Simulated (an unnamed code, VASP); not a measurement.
TlOs in VASP and in the unnamed code

```
Os Tl
1.0
     1.53741   -0.88763    4.39152
     0.00000    1.77525    4.39152
    -1.53741   -0.88763    4.39152
Os Tl
1 1
Cartesian
  0.0000 0.0000 0.0000
  0.0000 0.0000 6.5873
```

Alike in both runs: functional r2SCAN; k mesh 12 × 12 × 12; occupations fermi-dirac, width 0.05 eV; no spin polarisation.

The unnamed code relaxed the structure, and its values are those at the end. VASP's run is a single point on that final structure, the one shown.

|  | VASP | unnamed code |
| --- | --- | --- |
| version | VASP 6.6.1 | unnamed code |
| potentials or method | VASP PAW PBE potentials, release 64 (Os, Tl_d) | PAW with the unnamed code's default frozen-core files, scalar-relativistic |
| plane-wave cutoff (eV) | 520 | 500 |
| valence electrons in the cell | 21 | 29 |

|  | VASP | unnamed code | unnamed code less VASP |
| --- | --- | --- | --- |
| pressure (GPa) | 0.4 | 0.0 | -0.40 |

VASP's potentials were made for PBE, not for r2SCAN. The functional is the same, so the differences come from potentials, cutoffs and numerics. VASP's potentials hold 21 valence electrons a cell and the unnamed code's 29, so a difference there can come from the potentials and not from the codes.

Neither program's run includes spin-orbit coupling.

Cost of the runs:

|  | VASP | unnamed code |
| --- | --- | --- |
| wall time | not given | 165 s |
| run on | 1 core | 1 thread |
| processor | virtual AMD Turin | Arm Neoverse V1 |
| launch command | `mpirun -np 1 vasp_std > vasp.out` | `dft run input.yaml --threads 1 --pin off --max-ram 2048MiB --backend cpu --events-out ev --progress --plain --runs-dir out` |

Each time is that of a single run on a shared host, so it is rough. The unnamed code's time covers its whole relaxation, of 8 steps. The unnamed code was a development build. These times show the scale of the cost.
